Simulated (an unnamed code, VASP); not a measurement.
## Two plane-wave programs on Te

```
Te
1.0
     5.40515    0.00000    0.00000
    -2.70257    4.68099    0.00000
     0.00000    0.00000    6.70424
Te
5
Cartesian
  2.7026 1.5603 4.9764
  2.7026 1.5603 1.7279
  0.0000 0.0000 0.0000
  0.0000 0.0000 3.3521
  0.0000 3.1207 0.0000
```

Alike in both runs: task relaxation of cell and atoms; functional PBE; k mesh 12 × 12 × 6; occupations gaussian, width 0.1 eV; no spin polarisation.

|  | VASP | unnamed code |
| --- | --- | --- |
| version | VASP 6.6.1 | unnamed code |
| potentials or method | VASP PAW PBE potentials, release 64 (Te) | scalar-relativistic, plane waves, PAW |
| plane-wave cutoff (eV) | 600 | 420 |
| valence electrons in the cell | 30 | 80 |

|  | VASP | unnamed code | unnamed code less VASP |
| --- | --- | --- | --- |
| gap on the k mesh at the Fermi level, each at its own relaxed structure (eV) | none | none | - |
| relaxed volume (Å³/atom) | 31.97 | 32.03 | +0.059 |
| relaxed length of the cell vector where the two differ most in proportion (Å) | 6.409 | 6.414 | +0.0050 |

A gap of «none» marks a metal or a gap that the smearing closes. VASP's potentials hold 30 valence electrons a cell and the unnamed code's 80, so a difference there can come from the potentials and not from the codes.

Neither program's run includes spin-orbit coupling.

How long it took:

|  | VASP | unnamed code |
| --- | --- | --- |
| wall time | not given | 9.6 min |
| run on | 1 core | 1 thread |
| processor | AMD EPYC 9R45 (Zen 5) | Arm Neoverse N1 |
| launch command | `mpirun -np 1 vasp_std > vasp.out` | `dft run input.yaml --threads 1 --pin off --max-ram 2560MiB --backend cpu --events-out ev --progress --plain --runs-dir out` |

Each time is that of a single run on a host shared with other jobs, which can slow it. The unnamed code's time covers its whole relaxation, of 6 steps. The unnamed code was a development build. These times show the scale of the cost.
